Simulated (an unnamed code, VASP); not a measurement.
One calculation of Zr4Si3, two programs

```
CELL_PARAMETERS angstrom
6.59577 -1.92313 -0.38928
6.59577 1.92313 -0.38928
-3.09466 0.00000 5.85020
ATOMIC_POSITIONS crystal
Zr 0.87876 0.87876 0.52377
Zr 0.38168 0.38168 0.07798
Zr 0.12124 0.12124 0.47623
Zr 0.61832 0.61832 0.92202
Si 0.23670 0.23670 0.24665
Si 0.76330 0.76330 0.75335
Si 0.00000 0.00000 0.00000
```

Alike in both runs: functional PBE; k mesh 5 × 5 × 3; occupations gaussian, width 0.2 eV; no spin polarisation.

The unnamed code relaxed the structure, and its values are those at the end. VASP's run is a single point on that final structure, the one shown.

|  | VASP | unnamed code |
| --- | --- | --- |
| version | VASP 6.6.1 | unnamed code |
| potentials or method | VASP PAW PBE potentials, release 64 (Zr_sv, Si) | scalar-relativistic, plane waves, PAW |
| plane-wave cutoff (eV) | 520 | 420 |
| valence electrons in the cell | 60 | 60 |

|  | VASP | unnamed code | unnamed code less VASP |
| --- | --- | --- | --- |
| gap on the k mesh at the Fermi level (eV) | none | none | - |
| pressure (GPa) | 0.3 | 0.3 | -0.04 |
| rms of the force components (eV/Å) | 0.007 | 0.006 | -0.0005 |

A gap of «none» marks a metal or a gap that the smearing closes.

The k mesh is coarse, so the values compare programs but aren't converged.

Time and hardware:

|  | unnamed code | VASP |
| --- | --- | --- |
| wall time | 48 s | not given |
| run on | 1 thread | 1 core |
| processor | Intel Xeon Platinum 8488C (Sapphire Rapids) | Intel Xeon 6975P-C (Granite Rapids) |
| launch command | `dft run input.yaml --threads 1 --pin off --max-ram 2560MiB --backend cpu --events-out ev --progress --plain --runs-dir out` | `mpirun -np 1 vasp_std > vasp.out` |

Each time is that of a single run on a host shared with other jobs, which can slow it. The unnamed code's time covers its whole relaxation, of 9 steps. The unnamed code was a development build. These times show the scale of the cost.
